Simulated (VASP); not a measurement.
Write the native input for VASP 6.6.1 that does the following.

- Task: electric field gradients
- Functional: PBE
- Potentials or basis: VASP PAW PBE potentials, release 64 (P)
- Cutoff: 520 eV
- k mesh: 20 × 20 × 20
- Occupations: fermi-dirac, width 0.05 eV
- Spin: no spin polarisation
- Dipole correction: no
- Further INCAR settings: ALGO = Normal; EDIFF = 1e-08; NBANDS = 8

The structure of P lies in POSCAR:

```
P
1.0
    0.0000000000      1.9378718222      1.9378718222
    1.9378718222      0.0000000000      1.9378718222
    1.9378718222      1.9378718222      0.0000000000
P
1
Direct
    0.0000000000      0.0000000000      0.0000000000
```

The input as run:

INCAR

```
PREC = Accurate
ENCUT = 520
EDIFF = 1E-8
ISMEAR = -1
SIGMA = 0.05
LREAL = False
LASPH = True
NELM = 100
ALGO = Normal
ISIF = 2
LWAVE = False
LCHARG = False
GGA = PE
LEFG = True
NBANDS = 8
```

KPOINTS

```
regular mesh
0
Gamma
  20 20 20
```

Potentials or basis: VASP PAW PBE potentials, release 64 (P).

Launch:

```console
$ cat potpaw_PBE.64/P/POTCAR > POTCAR
$ mpirun -np 1 vasp_std > vasp.out
```

It gave:

| Item | Value |
| --- | --- |
| Pressure | -0.1 GPa |

Caveat: without QUAD_EFG the Cq values of the log hold for a quadrupole moment of 1 mb, not for the nuclei.

Wall time 14 s on 1 thread of Intel(R) Xeon(R) Platinum 8375C CPU @ 2.90GHz (Ice Lake), on a shared host, peak memory 0.13 GiB.
